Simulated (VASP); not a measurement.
# Ca (P6_3/mmc) in VASP: notebook

Ca is run at these levels: r2SCAN; tasks: relaxation of shape and atoms at fixed volume, relaxation of cell and atoms.

Everything below comes from runs of VASP 6.6.1. Logs are shortened: lines on timing, memory, paths and dates and some standing lists are left out, and cuts for length are marked.

## Step 1: The cell of the first run

Symmetry: P6_3/mmc, No. 194, hexagonal system. Conventional cell: a = 4.066 Å, b = 4.066 Å, c = 6.665 Å, α = 90.00°, β = 90.00°, γ = 120.00°. Ca (site symmetry -6m2) has 12 Ca at 4.07 to 4.08 Å within 5.3 Å.

This isn't the form of Ca at room conditions, which is fcc.

## Step 2: Relaxation of shape and atoms at fixed volume, r2SCAN (47.72 Å³/atom)

File POSCAR:

```
Ca
1.0
    4.0660227387      0.0000000000      0.0000000000
   -2.0330113694      3.5212789841      0.0000000000
    0.0000000000      0.0000000000      6.6653037398
Ca
2
Direct
    0.3333333333      0.6666666667      0.2500000000
    0.6666666667      0.3333333333      0.7500000000
```

File INCAR.step1:

```
SYSTEM = Ca
PREC = Accurate
ENCUT = 600
ISMEAR = 0
SIGMA = 0.1
LREAL = .False.
LASPH = .True.
NELM = 60
GGA = PE
ALGO = Normal
EDIFF = 1E-4
LWAVE = .True.
LCHARG = .False.
```

File INCAR.step2:

```
SYSTEM = Ca
PREC = Accurate
ENCUT = 600
EDIFF = 1E-6
ISMEAR = 0
SIGMA = 0.1
LREAL = .False.
LASPH = .True.
NELM = 60
ALGO = Normal
ISIF = 4
LWAVE = .False.
LCHARG = .False.
METAGGA = R2SCAN
LMIXTAU = .True.
IBRION = 2
NSW = 50
EDIFFG = -0.01
ISTART = 1
```

File KPOINTS:

```
regular mesh
0
Gamma
  12 12 8
  0 0 0
```

Potentials or basis: VASP PAW PBE potentials, release 64 (Ca_sv).

Run with:

```console
$ cat potpaw_PBE.64/Ca_sv/POTCAR > POTCAR
$ cp INCAR.step1 INCAR
$ mpirun -np 1 vasp_std > vasp.out
$ cp INCAR.step2 INCAR
$ mpirun -np 1 vasp_std > vasp.out
```

OUTCAR:

```text
SYSTEM = Ca
   PREC = Accurate
   ENCUT = 600
   EDIFF = 1E-6
   ISMEAR = 0
   LREAL = .False.
   LASPH = .True.
   NELM = 60
   ISIF = 4
   METAGGA = R2SCAN
   IBRION = 2
   NSW = 50
   EDIFFG = -0.01
   ISTART = 1

 ion  position               nearest neighbor table
   1  0.333  0.667  0.250-
   2  0.667  0.333  0.750-

  LATTYP: Found a hexagonal cell.
 ALAT       =     4.0660227387
 C/A-ratio  =     1.6392686830

  Lattice vectors:

 A1 = (   4.0660227387,   0.0000000000,   0.0000000000)
 A2 = (  -2.0330113694,   3.5212789841,   0.0000000000)
 A3 = (   0.0000000000,   0.0000000000,   6.6653037398)

Analysis of symmetry for initial positions (statically):
=====================================================================
 Subroutine PRICEL returns:
 Original cell was already a primitive cell.

 Routine SETGRP: Setting up the symmetry group for a
 hexagonal supercell.

 Subroutine GETGRP returns: Found 24 space group operations
 (whereof 12 operations were pure point group operations)
 out of a pool of 24 trial point group operations.

The static configuration has the point symmetry D_3d.
 The point group associated with its full space group is D_6h.

Analysis of symmetry for dynamics (positions and initial velocities):
=====================================================================
 Subroutine PRICEL returns:
 Original cell was already a primitive cell.

 Routine SETGRP: Setting up the symmetry group for a
 hexagonal supercell.

 Subroutine GETGRP returns: Found 24 space group operations
 (whereof 12 operations were pure point group operations)
 out of a pool of 24 trial point group operations.

The dynamic configuration has the point symmetry D_3d.
 The point group associated with its full space group is D_6h.

 Subroutine INISYM returns: Found 24 space group operations
 (whereof 12 operations are pure point group operations),
 and found     1 'primitive' translations

----------------------------------------------------------------------------------------

                                     Primitive cell

  volume of cell :      95.4312

  direct lattice vectors                    reciprocal lattice vectors
     4.066022739  0.000000000  0.000000000     0.245940582  0.141993861  0.000000000
    -2.033011369  3.521278984  0.000000000     0.000000000  0.283987723  0.000000000
     0.000000000  0.000000000  6.665303740     0.000000000  0.000000000  0.150030672

  length of vectors
     4.066022739  4.066022739  6.665303740     0.283987723  0.283987723  0.150030672

  position of ions in fractional coordinates (direct lattice)
     0.333333333  0.666666667  0.250000000
     0.666666667  0.333333333  0.750000000

  ion indices of the primitive-cell ions
   primitive index   ion index
                 1           1
                 2           2

----------------------------------------------------------------------------------------

 KPOINTS: regular mesh

Automatic generation of k-mesh.
 Grid dimensions read from file:
 generate k-points for:   12   12    8

 Generating k-lattice:

  Cartesian coordinates                     Fractional coordinates (reciprocal lattice)
     0.020495049  0.011832822  0.000000000     0.083333333  0.000000000  0.000000000
     0.000000000  0.023665644  0.000000000     0.000000000  0.083333333  0.000000000
     0.000000000  0.000000000  0.018753834     0.000000000  0.000000000  0.125000000

  Length of vectors
     0.023665644  0.023665644  0.018753834

  Shift w.r.t. Gamma in fractional coordinates (k-lattice)
     0.000000000  0.000000000  0.000000000

 Subroutine IBZKPT returns following result:
 ===========================================

 Found     95 irreducible k-points:

 Following reciprocal coordinates:
            Coordinates               Weight
  0.000000  0.000000  0.000000      1.000000
  0.083333  0.000000  0.000000      6.000000
  0.166667 -0.000000  0.000000      6.000000
  0.250000  0.000000  0.000000      6.000000
  0.333333 -0.000000  0.000000      6.000000
  0.416667  0.000000  0.000000      6.000000
[... 16 lines left out ...]
  0.250000  0.000000  0.125000     12.000000
  0.333333 -0.000000  0.125000     12.000000
 [... further k-points ...]
   k-points           NKPTS =     95   k-points in BZ     NKDIM =     95   number of bands    NBANDS=     14
   number of dos      NEDOS =    301   number of ions     NIONS =      2
   total plane-waves  NPLWV =  55296
   dimension x,y,z NGX =    32 NGY =   32 NGZ =   54
   dimension x,y,z NGXF=    64 NGYF=   64 NGZF=  108
   ions per type =               2
   NGX,Y,Z   is equivalent  to a cutoff of  13.08, 13.08, 13.47 a.u.
   NGXF,Y,Z  is equivalent  to a cutoff of  26.17, 26.17, 26.94 a.u.
 SYSTEM =  Ca
   PREC   = accura    normal or accurate (medium, high low for compatibility)
   ISTART =      1    job   : 0-new  1-cont  2-samecut
   ICHARG =      0    charge: 1-file 2-atom 10-const
   ISPIN  =      1    spin polarized calculation?
   LNONCOLLINEAR =      F non collinear calculations
   LSORBIT =      F    spin-orbit coupling
   LASPH  =      T    aspherical Exc in radial PAW
   ENCUT  =  600.0 eV  44.10 Ry    6.64 a.u.   8.12  8.12 13.31*2*pi/ulx,y,z
   NELM   =     60;   NELMIN=  2; NELMDL=  0     # of ELM steps
   EDIFF  = 0.1E-05   stopping-criterion for ELM
   LREAL  =      F    real-space projection
   EDIFFG = -.1E-01   stopping-criterion for IOM
   NSW    =     50    number of steps for IOM
   IBRION =      2    ionic relax: 0-MD 1-quasi-New 2-CG
   NFREE  =      1    steps in history (QN), initial steepest desc. (CG)
   ISIF   =      4    stress and relaxation
   ISYM   =      2    0-nonsym 1-usesym 2-fastsym
   POTIM  = 0.5000    time-step for ionic-motion
   TEBEG  =    0.0;   TEEND  =   0.0 temperature during run
   PSTRESS=    0.0 pullay stress
   NELECT =      20.0000    total number of electrons
   NUPDOWN=      -1.0000    fix difference up-down
   EMIN   =  10.00;   EMAX   =-10.00  energy-range for DOS
   EFERMI =   0.00;   METHOD = LEGACY
   ISMEAR =     0;   SIGMA  =   0.10  broadening in eV -4-tet -1-fermi 0-gaus
   EFERMI_NEDOS =   21; number of points for ismear=-14 and -15
   IALGO  =     38    algorithm
   IMIX   =      4    mixing-type and parameters
     AMIX     =   0.40;   BMIX     =  1.00
     AMIX_MAG =   1.60;   BMIX_MAG =  1.00
  volume/ion in A,a.u.               =      47.72       322.00
  Fermi-wavevector in a.u.,A,eV,Ry     =   0.972422  1.837611 12.865730  0.945605
  Thomas-Fermi vector in A             =   2.102719
   LORBIT       =      0    0 simple, 1 ext, 2 COOP (PROOUT), +10 PAW based schemes
   METAGGA = R2SCAN    functional components
   LHFCALC =     F    Hartree Fock is set to
   AEXX    =    0.0000 exact exchange contribution
   IVDW    =     0    specifies the selected vdW correction
   LEPSILON=     F    determine dielectric tensor
   LRPA    =     F    only Hartree local field effects (RPA)
 conjugate gradient relaxation of ions
 non-spin polarized calculation
 Gauss-broadening in eV      SIGMA  =   0.10
  energy-cutoff  :      600.00
  volume of cell :       95.43
 maximum number of plane-waves:      3220
   NGX = 17   NGY = 17   NGZ = 27

--------------------------------------- Ionic step        1  -------------------------------------------

 number of electron      19.9999999 magnetization

 Free energy of the ion-electron system (eV)
  ---------------------------------------------------
  ext. energy  EPLUGINS =         0.00000000
  ---------------------------------------------------
  free energy    TOTEN  =       -14.02124657 eV

  energy without entropy =      -14.00871347  energy(sigma->0) =      -14.01498002

------------------------ aborting loop because EDIFF is reached ----------------------------------------

  FORCE on cell =-STRESS in cart. coord.  units (eV):
  Direction    XX          YY          ZZ          XY          YZ          ZX
  --------------------------------------------------------------------------------------
  -------------------------------------------------------------------------------------
  Total       -0.8011176     -0.8011176     -0.8663265      0.0000000      0.0000000     -0.0000000
  in kB      -13.4498254    -13.4498254    -14.5446075      0.0000000      0.0000000     -0.0000000
  external PRESSURE =     -13.8147527 kB  Pullay stress =       0.0000000 kB
[... 57 lines left out ...]
  energy  without entropy=      -14.0088084487  energy(sigma->0) =      -14.01505555

--------------------------------------- Ionic step        3  -------------------------------------------

 number of electron      19.9999999 magnetization

 Free energy of the ion-electron system (eV)
  ---------------------------------------------------
  ext. energy  EPLUGINS =         0.00000000
  ---------------------------------------------------
  free energy    TOTEN  =       -14.02133544 eV

  energy without entropy =      -14.00891175  energy(sigma->0) =      -14.01512359

 E-fermi :   1.5870     XC(G=0):  -7.8296

 val. band max:        1.5866561928   @ k =   0.3333   0.1667   0.1250
 cond. band min:       1.5977395890   @ k =   0.0000   0.0000   0.1250
 fundamental gap:      0.0110833961
 Fermi energy:         1.5869690351

 k-point     1 :       0.0000    0.0000    0.0000
  band No.  band energies     occupation
      1     -42.5356      2.00000
      2     -42.5276      2.00000
      3     -22.6637      2.00000
      4     -22.5892      2.00000
      5     -22.5892      2.00000
      6     -22.5761      2.00000
      7     -22.5760      2.00000
      8     -22.5705      2.00000
      9      -2.5371      2.00000
     10       0.6280      2.00000
     11       1.1755      2.00000
     12       4.0448      0.00000
     13       4.0448      0.00000
     14       4.0495      0.00000
[... 375 lines left out ...]
 k-point    24 :       0.3333   -0.0000    0.1250
  band No.  band energies     occupation
      1     -42.5297      2.00000
      2     -42.5254      2.00000
      3     -22.6471      2.00000
      4     -22.6327      2.00000
      5     -22.6276      2.00000
      6     -22.6045      2.00000
      7     -22.5864      2.00000
      8     -22.5839      2.00000
      9      -0.9552      2.00000
     10       1.2668      1.99999
     11       2.0268      0.00000
     12       2.3084      0.00000
     13       3.4330      0.00000
     14       3.5126      0.00000

 [... further k-points ...]

------------------------ aborting loop because EDIFF is reached ----------------------------------------

  FORCE on cell =-STRESS in cart. coord.  units (eV):
  Direction    XX          YY          ZZ          XY          YZ          ZX
  --------------------------------------------------------------------------------------
  -------------------------------------------------------------------------------------
  Total       -0.8228539     -0.8228539     -0.8192716      0.0000000      0.0000000      0.0000000
  in kB      -13.8147535    -13.8147535    -13.7546112      0.0000000      0.0000000      0.0000000
  external PRESSURE =     -13.7947060 kB  Pullay stress =       0.0000000 kB
[... 17 lines left out ...]
  FREE ENERGIE OF THE ION-ELECTRON SYSTEM (eV)
  ---------------------------------------------------
  free  energy   TOTEN  =       -14.0213354390 eV

  energy  without entropy=      -14.0089117494  energy(sigma->0) =      -14.01512359

 reached required accuracy - stopping structural energy minimisation
```

It took 25 min on 1 thread of Oxide Virtual Turin-like, shared host; peak memory 0.3 GiB.

What came out:

| Quantity | Value |
| --- | --- |
| Free energy | -14.0213 eV |
| Energy gained by relaxing | 0.0 meV/atom |
| Ionic steps | 3 |
| Pressure after relaxing | -1.4 GPa |
| Band gap on the k mesh | zero (bands 10 and 11 overlap by 0.72 eV) |

Final structure:
```cif
data_structure
_symmetry_space_group_name_H-M 'P 1'
_symmetry_Int_Tables_number 1
_cell_length_a 4.0719
_cell_length_b 4.0719
_cell_length_c 6.6462
_cell_angle_alpha 90.000
_cell_angle_beta 90.000
_cell_angle_gamma 120.000
_cell_volume 95.43
loop_
_atom_site_label
_atom_site_type_symbol
_atom_site_fract_x
_atom_site_fract_y
_atom_site_fract_z
_atom_site_occupancy
Ca1 Ca 0.33333 0.66667 0.25000 1
Ca2 Ca 0.66667 0.33333 0.75000 1
```

Caveat: the PAW data sets were made with another functional, which shifts forces and pressure a little.

## Step 3: Relaxation of cell and atoms, r2SCAN

This run uses another cell than the first one, of 44.72 Å³/atom.

File POSCAR:

```
Ca
1.0
    3.9800000000      0.0000000000      0.0000000000
   -1.9900000000      3.4467811071      0.0000000000
    0.0000000000      0.0000000000      6.5200000000
Ca
2
Direct
    0.3333333333      0.6666666667      0.2500000000
    0.6666666667      0.3333333333      0.7500000000
```

File INCAR.step1:

```
PREC     = Accurate       # precision mode
ENCUT    = 600            # plane-wave cutoff, eV
ISMEAR   = 0              # smearing method
SIGMA    = 0.1            # smearing width, eV
LREAL    = False          # projectors in reciprocal space
LASPH    = True           # aspherical terms in the spheres
NELM     = 100            # most SCF steps
GGA      = PE             # functional
ALGO     = Normal         # electronic algorithm
EDIFF    = 1E-4           # SCF threshold, eV
LWAVE    = True           # write WAVECAR
LCHARG   = False          # write CHGCAR
```

File INCAR.step2:

```
PREC     = Accurate       # precision mode
ENCUT    = 600            # plane-wave cutoff, eV
EDIFF    = 1E-7           # SCF threshold, eV
ISMEAR   = 0              # smearing method
SIGMA    = 0.1            # smearing width, eV
LREAL    = False          # projectors in reciprocal space
LASPH    = True           # aspherical terms in the spheres
NELM     = 100            # most SCF steps
ALGO     = Normal         # electronic algorithm
ISIF     = 3              # what is computed and relaxed
LWAVE    = False          # write WAVECAR
LCHARG   = False          # write CHGCAR
METAGGA  = R2SCAN         # meta-GGA
LMIXTAU  = True         
IBRION   = 2              # ionic algorithm
NSW      = 100            # ionic steps
EDIFFG   = -0.005         # ionic threshold
ISTART   = 1
```

File KPOINTS:

```
regular mesh
0
Gamma
  12 12 8
```

Potentials or basis: VASP PAW PBE potentials, release 64 (Ca_sv).

Run with:

```console
$ cat potpaw_PBE.64/Ca_sv/POTCAR > POTCAR
$ cp INCAR.step1 INCAR
$ mpirun -np 1 vasp_std > vasp.out
$ cp INCAR.step2 INCAR
$ mpirun -np 1 vasp_std > vasp.out
```

Wall time 63 min (1 thread of Oxide Virtual Turin-like, shared host); peak memory 0.31 GiB.

It converged, with:

- Free energy: -14.0584 eV
- Relaxed volume: 43.57 Å³/atom
- Relaxed cell: a = 3.944 Å, b = 3.944 Å, c = 6.468 Å, α = 90.00°, β = 90.00°, γ = 120.00°
- Space group after relaxing (to 0.1 Å): P6_3/mmc (No. 194)
- Energy gained by relaxing: 1.6 meV/atom
- Ionic steps: 6
- Pressure after relaxing: 0.0 GPa
- Band gap on the k mesh: zero (bands 10 and 11 overlap by 0.71 eV)

The path:
| step | energy change (eV) | largest force (eV/Å) | pressure (GPa) | volume (Å³) |
| --- | --- | --- | --- | --- |
| 1 | 0.0000 | 0.0000 | -0.44 | 89.44 |
| 2 | -0.0029 | 0.0000 | -0.14 | 87.87 |
| 3 | -0.0032 | 0.0000 | 0.00 | 87.19 |
| 4 | -0.0032 | 0.0000 | 0.00 | 87.14 |
| 5 | -0.0032 | 0.0000 | 0.01 | 87.14 |
| 6 | -0.0032 | 0.0000 | 0.01 | 87.13 |

Final structure:
```xyz
2
Lattice="3.9439 0.0000 0.0000 -1.9720 3.4155 0.0000 0.0000 0.0000 6.4684" Properties=species:S:1:pos:R:3 pbc="T T T"
Ca    0.0000    2.2770    1.6171
Ca    1.9720    1.1385    4.8513
```

Levels at points of the mesh, in eV from the Fermi level:
```
           k point  band 8  band 9  band 10  band 11  band 12  band 13
(0.00, 0.00, 0.00)  -23.94   -4.31    -1.03    -0.40     2.56     2.57
(0.50, 0.00, 0.00)  -23.96   -1.16    -0.84     0.29     0.49     1.47
(0.00, 0.00, 0.50)  -23.95   -3.26    -3.26     1.56     1.56     2.56
(0.50, 0.00, 0.50)  -23.97   -0.66    -0.66    -0.02    -0.02     1.65
```

Caveat: the PAW data sets were made with another functional, which shifts forces and pressure a little.
